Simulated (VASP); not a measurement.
SiC, 2 atoms in the cell. Symmetry: Imm2, No. 44, orthorhombic system. The conventional cell has a = 3.005 Å, b = 3.155 Å, c = 4.356 Å, α = 90.00°, β = 90.00°, γ = 90.00°. Within 2.5 Å of Si (site symmetry mm2) lie 4 C at 1.87 to 1.91 Å. Within 2.5 Å of C (site symmetry mm2) lie 4 Si at 1.87 to 1.91 Å.  This cell differs from its parent crystal: shear xy strain -4.9%.

* Program: VASP 6.6.1
* Task: single point
* Functional: HSE06
* Potentials or basis: VASP PAW PBE potentials, release 64 (Si, C)
* Cutoff: 520 eV
* k mesh: 8 × 8 × 8
* Occupations: gaussian, width 0.01 eV
* Spin: no spin polarisation
* Dipole correction: no
* Grid for exact exchange (PRECFOCK): Normal
* Further INCAR settings: ALGO = Normal; EDIFF = 1e-06; NBANDS = 11
* Share of exact exchange: 0.25
* Screening parameter: 0.2079 1/Å

Potentials or basis: VASP PAW PBE potentials, release 64 (Si, C).

The run is started by

```bash
$ cat potpaw_PBE.64/Si/POTCAR potpaw_PBE.64/C/POTCAR > POTCAR
$ cp INCAR.step1 INCAR
$ mpirun -np 1 vasp_std > vasp.out
$ cp INCAR.step2 INCAR
$ mpirun -np 1 vasp_std > vasp.out
```

Hardware: 1 thread of Oxide Virtual Turin-like Processor (shared host).

Problem. How long does it take, and how much memory?

Solution. Wall time 74 min on 1 thread of Oxide Virtual Turin-like Processor, on a shared host, peak memory 0.23 GiB. Counts: k points 95.
